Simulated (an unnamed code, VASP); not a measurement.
ReBr2 in VASP and in the unnamed code

```
Re Br
1.0
     0.00000    3.14651    3.14651
     3.14651    0.00000    3.14651
     3.14651    3.14651    0.00000
Re Br
1 2
Direct
  0.00000 0.00000 0.00000
  0.25000 0.25000 0.25000
  0.75000 0.75000 0.75000
```

Alike in both runs: functional PBE; k mesh 12 × 12 × 12; occupations gaussian, width 0.1 eV; no spin polarisation.

The unnamed code relaxed the structure, and its values are those at the end. VASP's run is a single point on that final structure, the one shown.

|  | VASP | unnamed code |
| --- | --- | --- |
| version | VASP 6.6.1 | unnamed code |
| potentials or method | VASP PAW PBE potentials, release 64 (Re, Br) | scalar-relativistic, plane waves, PAW |
| plane-wave cutoff (eV) | 520 | 420 |
| valence electrons in the cell | 21 | 29 |

The unnamed code gave:

- gap on the k mesh at the Fermi level (eV): none
- pressure (GPa): 0.0

Estimate VASP's values.

gap on the k mesh at the Fermi level (eV): none; pressure (GPa): 0.1.

A gap of «none» marks a metal or a gap that the smearing closes. VASP's potentials hold 21 valence electrons a cell and the unnamed code's 29, so a difference there can come from the potentials and not from the codes.

Neither program's run includes spin-orbit coupling.

How long it took:

- unnamed code: 22 s of wall time on 1 thread of an Arm Neoverse V1, started by `dft run input.yaml --threads 1 --pin off --max-ram 2560MiB --backend cpu --events-out ev --progress --plain --runs-dir out`.

Each run was timed once on a shared host, so it is rough. The unnamed code's time covers its whole relaxation, of 4 steps. The unnamed code was a development build. These times show the scale of the cost.
